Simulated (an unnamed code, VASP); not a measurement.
# One calculation of Si5Ge, two programs

```
CELL_PARAMETERS angstrom
7.07688 0.00000 0.00000
0.00000 7.07688 0.00000
0.00000 0.00000 2.47440
ATOMIC_POSITIONS crystal
Si 0.24579 0.24579 0.00000
Si 0.75421 0.75421 0.00000
Si 0.75421 0.24579 0.00000
Si 0.24579 0.75421 0.00000
Si 0.00000 0.00000 0.00000
Ge 0.50000 0.50000 0.00000
```

Alike in both runs: functional PBE; k mesh 3 × 3 × 5; occupations gaussian, width 0.2 eV; no spin polarisation.

The unnamed code relaxed the structure, and its values are those at the end. VASP's run is a single point on that final structure, the one shown.

|  | VASP | unnamed code |
| --- | --- | --- |
| version | VASP 6.6.1 | unnamed code |
| potentials or method | VASP PAW PBE potentials, release 64 (Si, Ge_d) | scalar-relativistic, plane waves, PAW |
| plane-wave cutoff (eV) | 500 | 420 |
| valence electrons in the cell | 34 | 34 |

The unnamed code gave:

| Property | Result |
| --- | --- |
| gap on the k mesh at the Fermi level (eV) | none |
| pressure (GPa) | -0.1 |
| rms of the force components (eV/Å) | 0.004 |

Problem. What did VASP give for the same quantities?

Solution. gap on the k mesh at the Fermi level (eV): none; pressure (GPa): -0.2; rms of the force components (eV/Å): 0.002.

A gap of «none» marks a metal or a gap that the smearing closes. With one functional, cell and mesh, what is left measures potentials, basis and numerics.

The k mesh is coarse, so the values compare programs but aren't converged.

Time and hardware:

- unnamed code: 65 s of wall time on 1 thread of an Intel Xeon at 2.5 GHz (Skylake/Cascade Lake), started by `dft run input.yaml --threads 1 --pin off --max-ram 2560MiB --backend cpu --events-out ev --progress --plain --runs-dir out`.

Each run was timed once on a shared host, so it is rough. The unnamed code's time covers its whole relaxation, of 17 steps. The unnamed code was a development build. These times show the scale of the cost.
